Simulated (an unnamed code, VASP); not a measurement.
# Al2Cu: VASP beside the unnamed code

The input INCAR:

```
SYSTEM = Al2Cu
  PREC = Accurate
  ENCUT = 520
  EDIFF = 1E-6
  ISMEAR = 0
  SIGMA = 0.15
  LREAL = .FALSE.
  LASPH = .TRUE.
  NELM = 100
  ALGO = Fast
  ISIF = 2
  LWAVE = .FALSE.
  LCHARG = .TRUE.
  GGA = PE
  LELF = .TRUE.
  LVHAR = .TRUE.
  NBANDS = 26
```

Contents of KPOINTS:

```
Automatic mesh
0
G
  10 10 10
  0 0 0
```

POSCAR

```
Al2Cu
1.0
   -3.0261521191      3.0261521191      2.5633500000
    3.0261521191     -3.0261521191      2.5633500000
    3.0261521191      3.0261521191     -2.5633500000
Al Cu
4 2
Direct
    0.1587211657      0.6587211657      0.8174423314
    0.6587211657      0.8412788343      0.5000000000
    0.8412788343      0.3412788343      0.1825576686
    0.3412788343      0.1587211657      0.5000000000
    0.7500000000      0.7500000000      0.0000000000
    0.2500000000      0.2500000000      0.0000000000
```

Input for the unnamed code:

```yaml
crystal:
  lattice:
    - [-3.0261521191, 3.0261521191, 2.56335]
    - [3.0261521191, -3.0261521191, 2.56335]
    - [3.0261521191, 3.0261521191, -2.56335]
  atoms:
    - { symbol: Al, position: [0.1587211657, 0.6587211657, 0.8174423314] }
    - { symbol: Al, position: [0.6587211657, 0.8412788343, 0.5] }
    - { symbol: Al, position: [0.8412788343, 0.3412788343, 0.1825576686] }
    - { symbol: Al, position: [0.3412788343, 0.1587211657, 0.5] }
    - { symbol: Cu, position: [0.75, 0.75, 0.0] }
    - { symbol: Cu, position: [0.25, 0.25, 0.0] }
basis:
  ecutwfc: 520.0
kpoints:
  mp_grid: { grid: [10, 10, 10] }
hamiltonian:
  xc: pbe
  pseudopotentials: { kind: paw, paw: { folder: soft_1 } }
scf:
  occupations: { method: gaussian, width: 0.15 }
output:
  forces: true
  stress: true
  eigenvalues: true
```

Alike in both runs: task single point; functional PBE; k mesh 10 × 10 × 10; occupations gaussian, width 0.15 eV; no spin polarisation.

|  | VASP | unnamed code |
| --- | --- | --- |
| version | VASP 6.6.1 | unnamed code |
| potentials or method | VASP PAW PBE potentials, release 64 (Al, Cu) | scalar-relativistic, plane waves, PAW |
| plane-wave cutoff (eV) | 520 | 520 |
| valence electrons in the cell | 34 | 50 |

VASP gave:

| Item | Value |
| --- | --- |
| gap on the k mesh at the Fermi level (eV) | none |
| pressure (GPa) | -4.0 |
| traceless stress, the component that is largest in VASP (GPa) | -3.17 |
| rms of the force components (eV/Å) | 0.063 |

**Question.** What did the unnamed code give for the same quantities?

**Answer.** gap on the k mesh at the Fermi level (eV): none; pressure (GPa): -4.1; traceless stress, the component that is largest in VASP (GPa): -3.22; rms of the force components (eV/Å): 0.064.

Atom by atom the forces differ by 0.002 eV/Å (rms over components). A gap of «none» marks a metal or a gap that the smearing closes. VASP's potentials hold 34 valence electrons a cell and the unnamed code's 50, so a difference there can come from the potentials and not from the codes.

Run times:

- unnamed code: 3.8 s of wall time on 4 threads of an Intel Xeon 6975P-C (Granite Rapids), started by `dft run input.yaml --threads 4 --pin off --max-ram 8192MiB --backend cpu --events-out ev --progress --plain --runs-dir out`.

Each time is that of a single run on a host shared with other jobs, which can slow it. A run may also have computed things that aren't shown. The unnamed code was a development build. These times show the scale of the cost.
